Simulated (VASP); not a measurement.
Ti, 2 atoms in the cell. Symmetry: P6_3/mmc, No. 194, hexagonal system. The conventional cell has a = 2.950 Å, b = 2.950 Å, c = 4.680 Å, α = 90.00°, β = 90.00°, γ = 120.00°. Ti (site symmetry -6m2) has 12 Ti at 2.89 to 2.95 Å within 3.8 Å. 

| Item | Value |
| --- | --- |
| Program | VASP 6.6.1 |
| Task | relaxation of cell and atoms |
| Functional | PBE |
| Dispersion | D4 |
| Potentials or basis | VASP PAW PBE potentials, release 64 (Ti_sv) |
| Cutoff | 500 eV |
| k mesh | 11 × 11 × 6 |
| Occupations | fermi-dirac, width 0.1 eV |
| Spin | no spin polarisation |
| Dipole correction | no |
| Further INCAR settings | ALGO = Normal; EDIFF = 1e-07; IBRION = 2; EDIFFG = -0.01; NSW = 80; ISIF = 3 |

Potentials or basis: VASP PAW PBE potentials, release 64 (Ti_sv).

Run with:

```console
$ cat potpaw_PBE.64/Ti_sv/POTCAR > POTCAR
$ mpirun -np 1 vasp_std > vasp.out
```

Hardware: 1 thread of Intel Xeon 8481C (shared host).

Q: Estimate the wall time of this run.

A: It took 78 s on 1 thread of Intel Xeon 8481C (shared host), peak memory 0.18 GiB. Counts: scf iterations 41, k points 64, ion steps 3.
